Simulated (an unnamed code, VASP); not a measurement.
# Two plane-wave programs on Na

File INCAR:

```
  ALGO = Normal
  EDIFF = 1E-7
  EDIFFG = -0.05
  ENCUT = 500
  GGA = PE
  GGA_COMPAT = False
  IBRION = 2
  ISIF = 3
  ISMEAR = 0
  LASPH = True
  LCHARG = False
  LREAL = False
  LWAVE = False
  NELM = 120
  NELMIN = 4
  NSW = 80
  PREC = Accurate
  SIGMA = 0.1
```

File KPOINTS:

```
k-points
0
Gamma
  8 8 8
```

Contents of POSCAR:

```
Na
1.0
   -1.7260576116      1.7260576116      1.6137866414
    1.7260576116     -1.7260576116      1.6137866414
    1.7260576116      1.7260576116     -1.6137866414
Na
1
Direct
    0.0000000000      0.0000000000      0.0000000000
```

Input for the unnamed code:

```yaml
crystal:
  lattice:
    - [-1.7260576116, 1.7260576116, 1.6137866414]
    - [1.7260576116, -1.7260576116, 1.6137866414]
    - [1.7260576116, 1.7260576116, -1.6137866414]
  atoms:
    - { symbol: Na, position: [0.0, 0.0, 0.0] }
basis:
  ecutwfc: 420
kpoints:
  mp_grid: { grid: [8, 8, 8] }
hamiltonian:
  xc: pbe
scf:
  occupations: { method: gaussian, width: 0.1 }
output:
  forces: true
  stress: true
  eigenvalues: true
relax:
  adjacent_minimum: "off"
  f_tol: 0.05
  max_steps: 60
  cell: { stress_tol: 0.5 }
```

Alike in both runs: task relaxation of cell and atoms; functional PBE; k mesh 8 × 8 × 8; occupations gaussian, width 0.1 eV; no spin polarisation.

|  | VASP | unnamed code |
| --- | --- | --- |
| version | VASP 6.6.1 | unnamed code |
| potentials or method | VASP PAW PBE potentials, release 64 (Na_pv) | scalar-relativistic, plane waves, PAW |
| plane-wave cutoff (eV) | 500 | 420 |
| valence electrons in the cell | 7 | 9 |

```tsv
	VASP	unnamed code	unnamed code less VASP
gap on the k mesh at the Fermi level, each at its own relaxed structure (eV)	none	none	-
relaxed volume (Å³/atom)	37.37	37.03	-0.342
relaxed length of the cell vector where the two differ most in proportion (Å)	3.652	3.642	-0.0101
```

A gap of «none» marks a metal or a gap that the smearing closes. VASP's potentials hold 7 valence electrons a cell and the unnamed code's 9, so a difference there can come from the potentials and not from the codes.

Noted on VASP's run: the volume moved by over 15 %.

Cost of the runs:

|  | unnamed code | VASP |
| --- | --- | --- |
| wall time | 14 s | not given |
| run on | 1 thread | 1 core |
| processor | not recorded | Intel Xeon 8259CL |
| launch command | `dft run input.yaml --threads 1 --pin off --max-ram 1331MiB --backend cpu --events-out ev --progress --plain --runs-dir out` | `mpirun -np 1 vasp_std > vasp.out` |

Each run was timed once on a shared host, so it is rough. The unnamed code's time covers its whole relaxation, of 9 steps. The unnamed code was a development build. These times show the scale of the cost.
